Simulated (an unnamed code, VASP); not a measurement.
## PbO2 in VASP and in the unnamed code

```xyz
6
Lattice="-3.0149 3.0149 3.0697 3.0149 -3.0149 3.0697 3.0149 3.0149 -3.0697" Properties=species:S:1:pos:R:3 pbc="T T T"
Pb    0.0000    0.0000    0.0000
Pb    0.0000    3.0149    1.5348
O     1.1780    1.5075    0.7674
O     1.5075    4.1930    2.3022
O    -1.5075    1.8369    2.3022
O    -1.1780    4.5224    0.7674
```

Alike in both runs: task relaxation of cell and atoms; functional LDA; k mesh 8 × 8 × 8; occupations gaussian, width 0.02 eV; no spin polarisation.

|  | VASP | unnamed code |
| --- | --- | --- |
| version | VASP 6.6.1 | unnamed code |
| potentials or method | VASP PAW LDA potentials, release 64 (Pb_d, O) | scalar-relativistic, plane waves, PAW |
| plane-wave cutoff (eV) | 600 | 420 |
| valence electrons in the cell | 52 | 52 |

```tsv
	VASP	unnamed code	unnamed code less VASP
gap on the k mesh at the Fermi level, each at its own relaxed structure (eV)	0.29	0.34	+0.044
relaxed volume (Å³/atom)	18.64	18.83	+0.186
relaxed length of the cell vector where the two differ most in proportion (Å)	5.257	5.275	+0.0175
```

LDA's correlation is that of Perdew and Zunger in VASP and of Perdew and Wang (1992) in the unnamed code.

Neither program's run includes spin-orbit coupling.

Run times:

- unnamed code: 71 s of wall time on 2 threads of an Intel Xeon at 2.5 GHz (Skylake/Cascade Lake), started by `dft run input.yaml --threads 2 --pin off --max-ram 5120MiB --backend cpu --events-out ev --progress --plain --runs-dir out`.

Each time is that of a single run on a shared host, so it is rough. The unnamed code's time covers its whole relaxation, of 4 steps. The unnamed code was a development build.
